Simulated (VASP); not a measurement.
**Ga: single point with revPBE**

Crystal: Ga.

```
CELL_PARAMETERS angstrom
-2.61721 2.42092 1.44748
2.42092 -2.61721 1.44748
3.08588 3.08588 -1.80697
ATOMIC_POSITIONS crystal
Ga 0.98927 0.01073 0.00000
Ga 0.76073 0.23927 0.50000
```

```
Program             : VASP 6.6.1
Task                : single point
Functional          : revPBE
Potentials or basis : VASP PAW PBE potentials, release 64 (Ga_d)
Cutoff              : 520 eV
k mesh              : 15 × 15 × 9
Occupations         : fermi-dirac, width 0.1 eV
Spin                : no spin polarisation
```

The pressure is -2.5 GPa and the largest force is 0.010 eV/Å. The band gap on the k mesh is zero (bands 13 and 14 overlap by 7.03 eV).

Forces in eV/Å, atoms in the order of the input:
```
Ga   0.007 -0.007  0.000
Ga  -0.007  0.007  0.000
```

Stress tensor (GPa, compression positive):
```
-2.31  0.26 -0.11
 0.26 -2.31 -0.11
-0.11 -0.11 -2.76
```

Levels at points of the mesh, in eV from the Fermi level:
| k point | band 9 | band 10 | band 11 | band 12 | band 13 | band 14 | band 15 | band 16 | band 17 | band 18 |
| --- | --- | --- | --- | --- | --- | --- | --- | --- | --- | --- |
| (0.00, 0.00, 0.00) | -14.68 | -14.60 | -10.09 | -1.80 | -1.46 | 1.25 | 4.86 | 8.90 | 9.56 | 9.59 |

Run time: 12 min on 1 thread of Intel Xeon 8259CL (shared host), peak memory 0.47 GiB.

Caveat: the PAW data sets were made with another functional, which shifts forces and pressure a little.
